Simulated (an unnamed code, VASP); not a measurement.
GaBSb2: VASP beside the unnamed code

```xyz
4
Lattice="3.9809 0.0000 0.0000 0.0000 3.9809 0.0000 0.0000 0.0000 5.8013" Properties=species:S:1:pos:R:3 pbc="T T T"
B     0.0000    0.0000    0.0000
Sb    0.0000    1.9905    1.2459
Sb    1.9905    0.0000    4.5554
Ga    1.9905    1.9905    2.9007
```

Alike in both runs: task single point; functional PBE; k mesh 6 × 6 × 4; occupations fermi-dirac, width 0.02 eV; no spin polarisation.

|  | VASP | unnamed code |
| --- | --- | --- |
| version | VASP 6.6.1 | unnamed code |
| potentials or method | VASP PAW PBE potentials, release 64 (B, Sb, Ga_d) | plane waves, PAW |
| plane-wave cutoff (eV) | 520 | 420 |
| valence electrons in the cell | 26 | 46 |

The unnamed code gave:

```
pressure (GPa)                     : 2.1
rms of the force components (eV/Å) : 0.006
```

Problem. Which values does VASP return?

Solution. Pressure (GPa): 2.3; rms of the force components (eV/Å): 0.002.

VASP's potentials hold 26 valence electrons a cell and the unnamed code's 46, so a difference there can come from the potentials and not from the codes.

Neither program's run includes spin-orbit coupling.

How long it took:

|  | VASP | unnamed code |
| --- | --- | --- |
| wall time | not given | 3.2 s |
| run on | 1 core | 2 threads |
| processor | Intel Xeon 8259CL | Arm Neoverse V2 |
| launch command | `mpirun -np 1 vasp_std > vasp.out` | `dft run input.yaml --threads 2 --pin off --max-ram 2764MiB --backend cpu --events-out ev --progress --plain --runs-dir out` |

Each time is that of a single run on a host shared with other jobs, which can slow it. A run may also have computed things that aren't shown. The unnamed code was a development build.
